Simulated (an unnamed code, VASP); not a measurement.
Ge2SbO3: VASP beside the unnamed code

```
Ge Sb O
1.0
     6.42926    0.00000    0.00000
    -3.21463    5.56790    0.00000
     0.00000    0.00000    2.96374
Ge Sb O
2 1 3
Cartesian
  0.0000 3.7119 1.4819
  3.2146 1.8560 1.4819
  0.0000 0.0000 1.4819
  3.2146 0.0000 1.4819
  -1.6073 2.7840 1.4819
  1.6073 2.7840 1.4819
```

Alike in both runs: functional PBE; k mesh 6 × 6 × 12; occupations gaussian, width 0.1 eV; no spin polarisation.

The unnamed code relaxed the structure, and its values are those at the end. VASP's run is a single point on that final structure, the one shown.

|  | VASP | unnamed code |
| --- | --- | --- |
| version | VASP 6.6.1 | unnamed code |
| potentials or method | VASP PAW PBE potentials, release 64 (Ge_d, Sb, O) | scalar-relativistic, plane waves, PAW |
| plane-wave cutoff (eV) | 520 | 420 |
| valence electrons in the cell | 51 | 61 |

```csv
,VASP,unnamed code,unnamed code less VASP
gap on the k mesh at the Fermi level (eV),none,none,-
pressure (GPa),0.0,0.0,+0.04
```

A gap of «none» marks a metal or a gap that the smearing closes. VASP's potentials hold 51 valence electrons a cell and the unnamed code's 61, so a difference there can come from the potentials and not from the codes.

Neither program's run includes spin-orbit coupling.

Time and hardware:

- unnamed code: 67 s of wall time on 1 thread of an Intel Xeon 6975P-C (Granite Rapids), started by `dft run input.yaml --threads 1 --pin off --max-ram 2560MiB --backend cpu --events-out ev --progress --plain --runs-dir out`.

Each time is that of a single run on a host shared with other jobs, which can slow it. The unnamed code's time covers its whole relaxation, of 7 steps. The unnamed code was a development build.
